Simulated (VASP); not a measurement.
Input of a VASP 6.6.1 run:

File INCAR:

```
PREC = Accurate
ENCUT = 400
EDIFF = 1E-6
ISMEAR = 1
SIGMA = 0.1
LREAL = False
LASPH = True
NELM = 120
ALGO = Normal
ISIF = 2
LWAVE = False
LCHARG = False
LDIPOL = True
IDIPOL = 3
DIPOL = 0.5 0.5 0.378
NBANDS = 25
GGA_COMPAT = False
NELMDL = -8
```

File KPOINTS:

```
regular mesh
0
Gamma
  12 12 1
```

The input POSCAR:

```
Zr
1.0
    3.1813231533      0.0000000000      0.0000000000
   -1.5906615767      2.7551066684      0.0000000000
    0.0000000000      0.0000000000     24.9540815888
Zr
3
Direct
    0.3333333333      0.6666666667      0.2805152326
    0.6666666667      0.3333333333      0.3749816927
    0.3333333333      0.6666666667      0.4786698570
```

Potentials or basis: VASP PAW LDA potentials, release 64 (Zr_sv).

Run with:

```console
$ cat potpaw_LDA.64/Zr_sv/POTCAR > POTCAR
$ mpirun -np 1 vasp_std > vasp.out
```

Q: What does it give for the largest force?

A: 0.685 eV/Å.

Q: What does it give for the band gap on the k mesh?

A: Zero (bands 18 and 19 overlap by 1.10 eV).

Forces on the atoms (eV/Å):
```
Zr   0.000  0.000 -0.217
Zr   0.000  0.000  0.685
Zr   0.000  0.000 -0.468
```

The LDA single point behind this (3 atoms in its input) took 2.4 min (wall time) on one MPI rank of Intel Xeon (Emerald Rapids). The host was shared with other jobs, which can slow a run.
